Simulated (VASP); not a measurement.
# HfC (Fm-3m) in VASP: further runs, part 2 of 2

VASP 6.6.1. Earlier steps stand in the parts before.

## Step 3: Single point, PBEsol

This run uses another cell than the first one, of 12.69 Å³/atom.

File INCAR:

```
PREC = Accurate
ENCUT = 600
EDIFF = 1E-6
ISMEAR = 0
SIGMA = 0.05
LREAL = F
LASPH = T
NELM = 120
ALGO = Normal
ISIF = 2
LWAVE = F
LCHARG = F
GGA = PS
NBANDS = 14
GGA_COMPAT = F
```

File KPOINTS:

```
Automatic mesh
0
Gamma
  12 12 12
```

File POSCAR:

```
HfC
1.0
    0.0000000000      2.3327250949      2.3327250949
    2.3327250949      0.0000000000      2.3327250949
    2.3327250949      2.3327250949      0.0000000000
Hf C
1 1
Direct
    0.5000000000      0.5000000000      0.5000000000
    0.0000000000      0.0000000000      0.0000000000
```

Potentials or basis: VASP PAW PBE potentials, release 64 (Hf_pv, C).

Run with:

```console
$ cat potpaw_PBE.64/Hf_pv/POTCAR potpaw_PBE.64/C/POTCAR > POTCAR
$ mpirun -np 1 vasp_std > vasp.out
```

OUTCAR:

```text
PREC = Accurate
   ENCUT = 600
   EDIFF = 1E-6
   ISMEAR = 0
   LREAL = F
   LASPH = T
   NELM = 120
   ISIF = 2
   GGA = PS

 ion  position               nearest neighbor table
   1  0.500  0.500  0.500-   2 2.33   2 2.33   2 2.33   2 2.33   2 2.33   2 2.33
   2  0.000  0.000  0.000-   1 2.33   1 2.33   1 2.33   1 2.33   1 2.33   1 2.33

  LATTYP: Found a face centered cubic cell.
 ALAT       =     4.6654501898

  Lattice vectors:

 A1 = (   0.0000000000,   2.3327250949,   2.3327250949)
 A2 = (   2.3327250949,   0.0000000000,   2.3327250949)
 A3 = (   2.3327250949,   2.3327250949,   0.0000000000)

Analysis of symmetry for initial positions (statically):
=====================================================================
 Subroutine PRICEL returns:
 Original cell was already a primitive cell.

 Routine SETGRP: Setting up the symmetry group for a
 face centered cubic supercell.

 Subroutine GETGRP returns: Found 48 space group operations
 (whereof 48 operations were pure point group operations)
 out of a pool of 48 trial point group operations.

The static configuration has the point symmetry O_h .

Analysis of symmetry for dynamics (positions and initial velocities):
=====================================================================
 Subroutine PRICEL returns:
 Original cell was already a primitive cell.

 Routine SETGRP: Setting up the symmetry group for a
 face centered cubic supercell.

 Subroutine GETGRP returns: Found 48 space group operations
 (whereof 48 operations were pure point group operations)
 out of a pool of 48 trial point group operations.

The dynamic configuration has the point symmetry O_h .

 Subroutine INISYM returns: Found 48 space group operations
 (whereof 48 operations are pure point group operations),
 and found     1 'primitive' translations

----------------------------------------------------------------------------------------

                                     Primitive cell

  volume of cell :      25.3875

[... 118 lines left out ...]
   LRPA    =     F    only Hartree local field effects (RPA)
 non-spin polarized calculation
 Gauss-broadening in eV      SIGMA  =   0.05
  energy-cutoff  :      600.00
  volume of cell :       25.39
 maximum number of plane-waves:       881
   NGX = 13   NGY = 13   NGZ = 13

 number of electron      14.0000001 magnetization

 Free energy of the ion-electron system (eV)
  ---------------------------------------------------
  ext. energy  EPLUGINS =         0.00000000
  ---------------------------------------------------
  free energy    TOTEN  =       -22.16828323 eV

  energy without entropy =      -22.16772697  energy(sigma->0) =      -22.16800510

 E-fermi :   5.7703     XC(G=0): -12.3716

 val. band max:        5.6465685696   @ k =   0.0833   0.0000   0.0000
 cond. band min:       5.7933524135   @ k =   0.4167   0.3333   0.0000
 fundamental gap:      0.1467838439
 Fermi energy:         5.7702750139

 k-point     1 :       0.0000    0.0000    0.0000
  band No.  band energies     occupation
      1     -23.8203      2.00000
      2     -23.8202      2.00000
      3     -23.8202      2.00000
      4      -6.5078      2.00000
      5       6.7527      0.00000
      6       6.7527      0.00000
      7       6.7527      0.00000
      8       7.0710      0.00000
      9       7.0710      0.00000
     10       7.0710      0.00000
     11       9.0622      0.00000
     12       9.0622      0.00000
     13      12.4423      0.00000
     14      16.6455      0.00000
[... 377 lines left out ...]
      1     -24.4129      2.00000
      2     -24.0079      2.00000
      3     -23.9121      2.00000
      4      -3.1568      2.00000
      5       0.3115      2.00000
      6       2.9597      2.00000
      7       3.0660      2.00000
      8       9.8921      0.00000
      9      10.6684      0.00000
     10      10.8701      0.00000
     11      14.2326      0.00000
     12      15.6707      0.00000
     13      16.5324      0.00000
     14      18.9707      0.00000

 [... further k-points ...]

------------------------ aborting loop because EDIFF is reached ----------------------------------------

  FORCE on cell =-STRESS in cart. coord.  units (eV):
  Direction    XX          YY          ZZ          XY          YZ          ZX
  --------------------------------------------------------------------------------------
  -------------------------------------------------------------------------------------
  Total       -1.4669906     -1.4669906     -1.4669906      0.0000000     -0.0000000     -0.0000000
  in kB      -92.5800140    -92.5800140    -92.5800140      0.0000000     -0.0000000     -0.0000000
  external PRESSURE =     -92.5800140 kB  Pullay stress =       0.0000000 kB

 VOLUME and BASIS-vectors are now :
 -----------------------------------------------------------------------------
  energy-cutoff  :      600.00
  volume of cell :       25.39
      direct lattice vectors                 reciprocal lattice vectors
     0.000000000  2.332725095  2.332725095    -0.214341587  0.214341587  0.214341587
     2.332725095  0.000000000  2.332725095     0.214341587 -0.214341587  0.214341587
     2.332725095  2.332725095  0.000000000     0.214341587  0.214341587 -0.214341587

 POSITION                                       TOTAL-FORCE (eV/Angst)
 -----------------------------------------------------------------------------------
      2.33273      2.33273      2.33273        -0.000000     -0.000000     -0.000000
      0.00000      0.00000      0.00000         0.000000      0.000000      0.000000
 -----------------------------------------------------------------------------------
    total drift:                                0.000000      0.000000      0.000000

  FREE ENERGIE OF THE ION-ELECTRON SYSTEM (eV)
  ---------------------------------------------------
  free  energy   TOTEN  =       -22.1682832332 eV

  energy  without entropy=      -22.1677269662  energy(sigma->0) =      -22.16800510
```

stdout:

```text
POSCAR found type information on POSCAR HfC
 POSCAR found :  2 types and       2 ions
 scaLAPACK will be used
 -----------------------------------------------------------------------------
|                                                                             |
|                                                                             |
|     You enforced a specific xc type in the INCAR file but a different       |
|     I HOPE YOU KNOW WHAT YOU ARE DOING!                                     |
|                                                                             |
 -----------------------------------------------------------------------------

 LDA part: xc-table for (Slater+PW92), standard interpolation
 POSCAR, INCAR and KPOINTS ok, starting setup
 FFT: planning ... GRIDC
 FFT: planning ... GRID_SOFT
 FFT: planning ... GRID
 WAVECAR not read
 entering main loop
```

Run time: 22 s. Hardware: 1 thread of Intel Xeon 8259CL, shared host; peak memory 0.18 GiB.

What came out:

```yaml
Free_energy: -22.1683 eV
Pressure: -9.3 GPa
Band_gap_on_the_k_mesh: zero (bands 7 and 8 overlap by 1.44 eV)
```

Levels at points of the mesh, in eV from the Fermi level:
```tsv
k point	band 4	band 5	band 6	band 7	band 8	band 9	band 10	band 11
(0.00, 0.00, 0.00)	-12.28	0.98	0.98	0.98	1.30	1.30	1.30	3.29
(0.50, 0.00, 0.00)	-8.54	-6.17	-2.99	-2.99	5.19	5.19	5.66	6.43
(0.50, 0.50, 0.00)	-10.35	-2.64	-1.83	-0.13	-0.13	5.20	6.60	6.60
```

Caveat: the cell stands under tension; the PAW data sets were made with another functional, which shifts forces and pressure a little; spin-orbit coupling is left out, which moves the levels of the heavy elements.

The gap in the log of VASP goes by the Fermi energy; the results here count the filled bands.